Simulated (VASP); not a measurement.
A run of VASP 6.6.1 is set up as follows.

Contents of INCAR:

```
PREC = Accurate ; ENCUT = 500
EDIFF = 1E-7 ; ISMEAR = 0
SIGMA = 0.15 ; LREAL = False
LASPH = True ; NELM = 120
ALGO = Normal ; ISIF = 3
LWAVE = False ; LCHARG = False
GGA = PE ; IBRION = 2
NSW = 36 ; EDIFFG = -0.08
GGA_COMPAT = False ; NELMIN = 4
```

Contents of KPOINTS:

```
Automatic mesh
0
Gamma
  3 3 3
```

Contents of POSCAR:

```
MoH6
1.0
   -2.7806862700      2.7806862700      2.7806862700
    2.7806862700     -2.7806862700      2.7806862700
    2.7806862700      2.7806862700     -2.7806862700
H Mo
6 1
Direct
    0.0000000000      0.2915476600      0.2915476600
    0.0000000000      0.7084523400      0.7084523400
    0.2915476600      0.0000000000      0.2915476600
    0.7084523400      0.0000000000      0.7084523400
    0.2915476600      0.2915476600      0.0000000000
    0.7084523400      0.7084523400      0.0000000000
    0.0000000000      0.0000000000      0.0000000000
```

Potentials or basis: VASP PAW PBE potentials, release 64 (H, Mo_sv).

Command:

```sh
$ cat potpaw_PBE.64/H/POTCAR potpaw_PBE.64/Mo_sv/POTCAR > POTCAR
$ mpirun -np 1 vasp_std > vasp.out
```

(1) Predict the relaxed cell.

(2) Estimate the space group after relaxing (to 0.1 Å).

(3) Predict the band gap on the k mesh.

(4) Predict the relaxed volume.

## Answers

(1) a = 4.007 Å, b = 4.007 Å, c = 4.007 Å, α = 109.47°, β = 109.47°, γ = 109.47°.

(2) Im-3m (No. 229).

(3) 0.29 eV (least direct gap 0.65 eV).

(4) 7.07 Å³/atom.

Caveat: the k points lie up to 0.64 Å⁻¹ apart in the final cell; the volume moved by over 15 % at a fixed basis, so the end points are rough; an odd mesh through Γ misses points on the zone boundary, where band edges can lie.

Time and hardware: the PBE cell relaxation behind this (7 atoms in its input) took 2.6 min of wall time on one MPI rank of Intel Xeon (Emerald Rapids). The host was shared, so the time is rough.
